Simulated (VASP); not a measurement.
# Sc2SiF2 (I4/mmm) in VASP: single point with PBE

Aim: the single point of Sc2SiF2 with PBE.

Everything below comes from runs of VASP 6.6.1. Logs are shortened: lines on timing, memory, paths and dates and some standing lists are left out, and cuts for length are marked.

**1. The cell of the first run**

It takes space group I4/mmm (No. 139, tetragonal). Conventional cell: a = 3.448 Å, b = 3.448 Å, c = 12.150 Å, α = 90.00°, β = 90.00°, γ = 90.00°. Within 3.0 Å of Sc (site symmetry 4mm) lie 4 F at 2.25 Å and 4 Si at 2.91 Å. Within 3.8 Å of Si (site symmetry 4/mmm) lie 8 Sc at 2.91 Å and 4 Si at 3.45 Å and 8 F at 3.49 Å. F (site symmetry -4m2) has 4 Sc at 2.25 Å and 4 F at 2.44 Å within 3.0 Å.

The cell was generated, and may not be a known phase.

**2. Single point, PBE**

File INCAR:

```
PREC     = Accurate       # precision mode
ENCUT    = 600            # plane-wave cutoff, eV
EDIFF    = 1E-6           # SCF threshold, eV
ISMEAR   = 0              # smearing method
SIGMA    = 0.15           # smearing width, eV
LREAL    = F              # projectors in reciprocal space
LASPH    = T              # aspherical terms in the spheres
NELM     = 120            # most SCF steps
ALGO     = Normal         # electronic algorithm
ISIF     = 2              # what is computed and relaxed
LWAVE    = F              # write WAVECAR
LCHARG   = F              # write CHGCAR
GGA      = PE             # functional
NBANDS   = 28             # bands
GGA_COMPAT= F
```

File KPOINTS:

```
Automatic mesh
0
Gamma
  5 5 5
```

File POSCAR:

```
Sc2SiF2
1.0
   -1.7237843538      1.7237843538      6.0751520414
    1.7237843538     -1.7237843538      6.0751520414
    1.7237843538      1.7237843538     -6.0751520414
Sc Si F
2 1 2
Direct
    0.3689677908      0.3689677908      0.0000000000
    0.6310322092      0.6310322092      0.0000000000
    0.0000000000      0.0000000000      0.0000000000
    0.7500000000      0.2500000000      0.5000000000
    0.2500000000      0.7500000000      0.5000000000
```

Potentials or basis: VASP PAW PBE potentials, release 64 (Sc_sv, Si, F).

On the command line:

```bash
$ cat potpaw_PBE.64/Sc_sv/POTCAR potpaw_PBE.64/Si/POTCAR potpaw_PBE.64/F/POTCAR > POTCAR
$ mpirun -np 1 vasp_std > vasp.out
```

OUTCAR:

```text
PREC = Accurate
   ENCUT = 600
   EDIFF = 1E-6
   ISMEAR = 0
   LREAL = F
   LASPH = T
   NELM = 120
   ISIF = 2
   GGA = PE

 ion  position               nearest neighbor table
   1  0.369  0.369  0.000-   4 2.25   5 2.25   5 2.25   4 2.25   3 2.91   3 2.91   3 2.91   3 2.91
                             2 3.18
   2  0.631  0.631  0.000-   4 2.25   5 2.25   5 2.25   4 2.25   3 2.91   3 2.91   3 2.91   3 2.91
                             1 3.18
   3  0.000  0.000  0.000-   2 2.91   2 2.91   2 2.91   1 2.91   2 2.91   1 2.91   1 2.91   1 2.91

   4  0.750  0.250  0.500-   2 2.25   1 2.25   1 2.25   2 2.25
   5  0.250  0.750  0.500-   2 2.25   1 2.25   1 2.25   2 2.25

  LATTYP: Found a body centered tetragonal cell.
 ALAT       =     3.4475687076
 C/A-ratio  =     3.5243109314

  Lattice vectors:

 A1 = (  -1.7237843538,   1.7237843538,   6.0751520414)
 A2 = (   1.7237843538,  -1.7237843538,   6.0751520414)
 A3 = (   1.7237843538,   1.7237843538,  -6.0751520414)

Analysis of symmetry for initial positions (statically):
=====================================================================
 Subroutine PRICEL returns:
 Original cell was already a primitive cell.

 Routine SETGRP: Setting up the symmetry group for a
 body centered tetragonal supercell.

 Subroutine GETGRP returns: Found 16 space group operations
 (whereof 16 operations were pure point group operations)
 out of a pool of 16 trial point group operations.

The static configuration has the point symmetry D_4h.

Analysis of symmetry for dynamics (positions and initial velocities):
=====================================================================
 Subroutine PRICEL returns:
 Original cell was already a primitive cell.

 Routine SETGRP: Setting up the symmetry group for a
 body centered tetragonal supercell.

 Subroutine GETGRP returns: Found 16 space group operations
 (whereof 16 operations were pure point group operations)
 out of a pool of 16 trial point group operations.

The dynamic configuration has the point symmetry D_4h.

 Subroutine INISYM returns: Found 16 space group operations
 (whereof 16 operations are pure point group operations),
 and found     1 'primitive' translations

----------------------------------------------------------------------------------------

                                     Primitive cell

  volume of cell :      72.2076

  direct lattice vectors                    reciprocal lattice vectors
    -1.723784354  1.723784354  6.075152041     0.000000000  0.290059484  0.082302467
     1.723784354 -1.723784354  6.075152041     0.290059484  0.000000000  0.082302467
     1.723784354  1.723784354 -6.075152041     0.290059484  0.290059484  0.000000000

  length of vectors
     6.546016905  6.546016905  6.546016905     0.301509868  0.301509868  0.410206056

  position of ions in fractional coordinates (direct lattice)
     0.368967791  0.368967791  0.000000000
     0.631032209  0.631032209  0.000000000
     0.000000000  0.000000000  0.000000000
     0.750000000  0.250000000  0.500000000
     0.250000000  0.750000000  0.500000000

  ion indices of the primitive-cell ions
   primitive index   ion index
                 1           1
                 2           2
                 3           3
                 4           4
                 5           5

----------------------------------------------------------------------------------------

 KPOINTS: Automatic mesh

Automatic generation of k-mesh.
 Grid dimensions read from file:
 generate k-points for:    5    5    5

 Generating k-lattice:

  Cartesian coordinates                     Fractional coordinates (reciprocal lattice)
     0.000000000  0.058011897  0.016460493     0.200000000  0.000000000  0.000000000
     0.058011897  0.000000000  0.016460493     0.000000000  0.200000000  0.000000000
     0.058011897  0.058011897  0.000000000     0.000000000  0.000000000  0.200000000

  Length of vectors
     0.060301974  0.060301974  0.082041211

  Shift w.r.t. Gamma in fractional coordinates (k-lattice)
     0.000000000  0.000000000  0.000000000

 Subroutine IBZKPT returns following result:
 ===========================================

 Found     18 irreducible k-points:

 Following reciprocal coordinates:
            Coordinates               Weight
  0.000000  0.000000  0.000000      1.000000
  0.200000 -0.000000  0.000000      8.000000
  0.400000 -0.000000  0.000000      8.000000
  0.200000  0.200000  0.000000      8.000000
  0.400000  0.200000  0.000000     16.000000
 -0.400000  0.200000  0.000000     16.000000
[... 10 lines left out ...]
 -0.400000  0.400000  0.400000      4.000000
 -0.400000 -0.400000  0.400000      2.000000
   k-points           NKPTS =     18   k-points in BZ     NKDIM =     18   number of bands    NBANDS=     28
   number of dos      NEDOS =    301   number of ions     NIONS =      5
   total plane-waves  NPLWV = 157464
   dimension x,y,z NGX =    54 NGY =   54 NGZ =   54
   dimension x,y,z NGXF=   108 NGYF=  108 NGZF=  108
   ions per type =               2   1   2
   NGX,Y,Z   is equivalent  to a cutoff of  13.71, 13.71, 13.71 a.u.
   NGXF,Y,Z  is equivalent  to a cutoff of  27.43, 27.43, 27.43 a.u.
 SYSTEM =  unknown system
   PREC   = accura    normal or accurate (medium, high low for compatibility)
   ISTART =      0    job   : 0-new  1-cont  2-samecut
   ICHARG =      2    charge: 1-file 2-atom 10-const
   ISPIN  =      1    spin polarized calculation?
   LNONCOLLINEAR =      F non collinear calculations
   LSORBIT =      F    spin-orbit coupling
   LASPH  =      T    aspherical Exc in radial PAW
   ENCUT  =  600.0 eV  44.10 Ry    6.64 a.u.  13.07 13.07 13.07*2*pi/ulx,y,z
   NELM   =    120;   NELMIN=  2; NELMDL= -5     # of ELM steps
   EDIFF  = 0.1E-05   stopping-criterion for ELM
   LREAL  =      F    real-space projection
   EDIFFG = 0.1E-04   stopping-criterion for IOM
   NSW    =      0    number of steps for IOM
   IBRION =     -1    ionic relax: 0-MD 1-quasi-New 2-CG
   NFREE  =      0    steps in history (QN), initial steepest desc. (CG)
   ISIF   =      2    stress and relaxation
   ISYM   =      2    0-nonsym 1-usesym 2-fastsym
   POTIM  = 0.5000    time-step for ionic-motion
   TEBEG  =    0.0;   TEEND  =   0.0 temperature during run
   PSTRESS=    0.0 pullay stress
   NELECT =      40.0000    total number of electrons
   NUPDOWN=      -1.0000    fix difference up-down
   EMIN   =  10.00;   EMAX   =-10.00  energy-range for DOS
   EFERMI =   0.00;   METHOD = LEGACY
   ISMEAR =     0;   SIGMA  =   0.15  broadening in eV -4-tet -1-fermi 0-gaus
   EFERMI_NEDOS =   21; number of points for ismear=-14 and -15
   IALGO  =     38    algorithm
   IMIX   =      4    mixing-type and parameters
     AMIX     =   0.40;   BMIX     =  1.00
     AMIX_MAG =   1.60;   BMIX_MAG =  1.00
  volume/ion in A,a.u.               =      14.44        97.46
  Fermi-wavevector in a.u.,A,eV,Ry     =   1.344520  2.540774 24.595702  1.807733
  Thomas-Fermi vector in A             =   2.472507
   LORBIT       =      0    0 simple, 1 ext, 2 COOP (PROOUT), +10 PAW based schemes
   GGA     = PE    functional components
   LHFCALC =     F    Hartree Fock is set to
   AEXX    =    0.0000 exact exchange contribution
   IVDW    =     0    specifies the selected vdW correction
   LEPSILON=     F    determine dielectric tensor
   LRPA    =     F    only Hartree local field effects (RPA)
 non-spin polarized calculation
 Gauss-broadening in eV      SIGMA  =   0.15
  energy-cutoff  :      600.00
  volume of cell :       72.21
 maximum number of plane-waves:      2424
 NGX is ok and might be reduce to    54

 number of electron      39.9999995 magnetization

 Free energy of the ion-electron system (eV)
  ---------------------------------------------------
  ext. energy  EPLUGINS =         0.00000000
  ---------------------------------------------------
  free energy    TOTEN  =       -32.87551909 eV

  energy without entropy =      -32.83110813  energy(sigma->0) =      -32.85331361

 E-fermi :   6.3088     XC(G=0): -10.7266

 val. band max:        6.3086160963   @ k =   0.2000   0.2000   0.2000
 cond. band min:       6.3232564846   @ k =  -0.4000   0.4000   0.0000
 fundamental gap:      0.0146403883
 Fermi energy:         6.3087583774

 k-point     1 :       0.0000    0.0000    0.0000
  band No.  band energies     occupation
      1     -44.3345      2.00000
      2     -44.3099      2.00000
      3     -23.4005      2.00000
      4     -22.9142      2.00000
      5     -22.9142      2.00000
      6     -22.9041      2.00000
[... 20 lines left out ...]
     27       8.9512      0.00000
     28       8.9512      0.00000

 k-point     2 :       0.2000   -0.0000    0.0000
  band No.  band energies     occupation
      1     -44.3288      2.00000
      2     -44.3074      2.00000
      3     -23.3578      2.00000
      4     -23.0063      2.00000
      5     -22.9531      2.00000
      6     -22.9107      2.00000
[... 20 lines left out ...]
     27       8.9369      0.00000
     28       9.0159      0.00000

 k-point     3 :       0.4000   -0.0000    0.0000
  band No.  band energies     occupation
      1     -44.3188      2.00000
      2     -44.3042      2.00000
      3     -23.2851      2.00000
      4     -23.1774      2.00000
      5     -22.9859      2.00000
      6     -22.9047      2.00000
[... 20 lines left out ...]
     27       8.8458      0.00000
     28       8.9347      0.00000

 k-point     4 :       0.2000    0.2000    0.0000
  band No.  band energies     occupation
      1     -44.3226      2.00000
      2     -44.3056      2.00000
      3     -23.3129      2.00000
      4     -23.0433      2.00000
      5     -22.9683      2.00000
      6     -22.9442      2.00000
[... 20 lines left out ...]
     27       8.8658      0.00000
     28       9.0754      0.00000

 k-point     5 :       0.4000    0.2000    0.0000
  band No.  band energies     occupation
      1     -44.3137      2.00000
      2     -44.3013      2.00000
      3     -23.2628      2.00000
      4     -23.1923      2.00000
      5     -22.9757      2.00000
      6     -22.9651      2.00000
[... 20 lines left out ...]
     27       8.8551      0.00000
     28       8.9339      0.00000

 k-point     6 :      -0.4000    0.2000    0.0000
  band No.  band energies     occupation
      1     -44.3152      2.00000
      2     -44.2998      2.00000
      3     -23.2855      2.00000
      4     -23.1787      2.00000
      5     -22.9901      2.00000
      6     -22.9576      2.00000
[... 277 lines left out ...]
      5     -22.9464      2.00000
      6     -22.9183      2.00000
[... 20 lines left out ...]
     27       8.7309      0.00000
     28       8.8015      0.00000

 k-point    16 :      -0.2000   -0.2000    0.2000
  band No.  band energies     occupation
      1     -44.3322      2.00000
      2     -44.3122      2.00000
      3     -23.3690      2.00000
      4     -22.9209      2.00000
      5     -22.9209      2.00000
      6     -22.8975      2.00000
[... 20 lines left out ...]
     27       8.7951      0.00000
     28       8.7951      0.00000

 k-point    17 :      -0.4000    0.4000    0.4000
  band No.  band energies     occupation
      1     -44.3202      2.00000
      2     -44.3161      2.00000
      3     -23.2708      2.00000
      4     -23.0271      2.00000
      5     -22.9586      2.00000
      6     -22.9213      2.00000
[... 20 lines left out ...]
     27       8.6754      0.00000
     28       8.7190      0.00000

 k-point    18 :      -0.4000   -0.4000    0.4000
  band No.  band energies     occupation
      1     -44.3261      2.00000
      2     -44.3183      2.00000
      3     -23.3040      2.00000
      4     -22.9497      2.00000
      5     -22.9269      2.00000
      6     -22.9269      2.00000
[... 20 lines left out ...]
     27       8.5945      0.00000
     28       8.6329      0.00000

------------------------ aborting loop because EDIFF is reached ----------------------------------------

  FORCE on cell =-STRESS in cart. coord.  units (eV):
  Direction    XX          YY          ZZ          XY          YZ          ZX
  --------------------------------------------------------------------------------------
  -------------------------------------------------------------------------------------
  Total       -0.0129501     -0.0129501      0.0867250      0.0000000     -0.0000000      0.0000000
  in kB       -0.2873426     -0.2873426      1.9242967      0.0000000     -0.0000000      0.0000000
  external PRESSURE =       0.4498705 kB  Pullay stress =       0.0000000 kB

 VOLUME and BASIS-vectors are now :
 -----------------------------------------------------------------------------
  energy-cutoff  :      600.00
  volume of cell :       72.21
      direct lattice vectors                 reciprocal lattice vectors
    -1.723784354  1.723784354  6.075152041     0.000000000  0.290059484  0.082302467
     1.723784354 -1.723784354  6.075152041     0.290059484  0.000000000  0.082302467
     1.723784354  1.723784354 -6.075152041     0.290059484  0.290059484  0.000000000

 POSITION                                       TOTAL-FORCE (eV/Angst)
 -----------------------------------------------------------------------------------
      0.00000      0.00000      4.48307         0.000000      0.000000      0.071764
      0.00000      0.00000      7.66723         0.000000      0.000000     -0.071764
      0.00000      0.00000      0.00000        -0.000000     -0.000000      0.000000
      0.00000      1.72378      3.03758        -0.000000     -0.000000     -0.000000
      1.72378      0.00000      3.03758        -0.000000     -0.000000     -0.000000
 -----------------------------------------------------------------------------------
    total drift:                               -0.000000      0.000000      0.000000

  FREE ENERGIE OF THE ION-ELECTRON SYSTEM (eV)
  ---------------------------------------------------
  free  energy   TOTEN  =       -32.8755190894 eV

  energy  without entropy=      -32.8311081305  energy(sigma->0) =      -32.85331361
```

Wall time 2.8 min (1 thread of Intel Xeon 8481C, shared host); peak memory 0.39 GiB.

What came out:

```yaml
Free_energy: -32.8755 eV
Pressure: 0.0 GPa
Largest_force: 0.072 eV/Å
Band_gap_on_the_k_mesh: zero (bands 20 and 21 overlap by 0.12 eV)
```

Forces in eV/Å, atoms in the order of the input:
```
Sc   0.000  0.000  0.072
Sc   0.000  0.000 -0.072
Si   0.000  0.000  0.000
F    0.000  0.000  0.000
F    0.000  0.000  0.000
```

Stress tensor (GPa, compression positive):
```
-0.03  0.00  0.00
 0.00 -0.03  0.00
 0.00  0.00  0.19
```

Caveat: the k points lie up to 0.38 Å⁻¹ apart; semilocal functionals underestimate gaps, and a narrow one can read as zero.
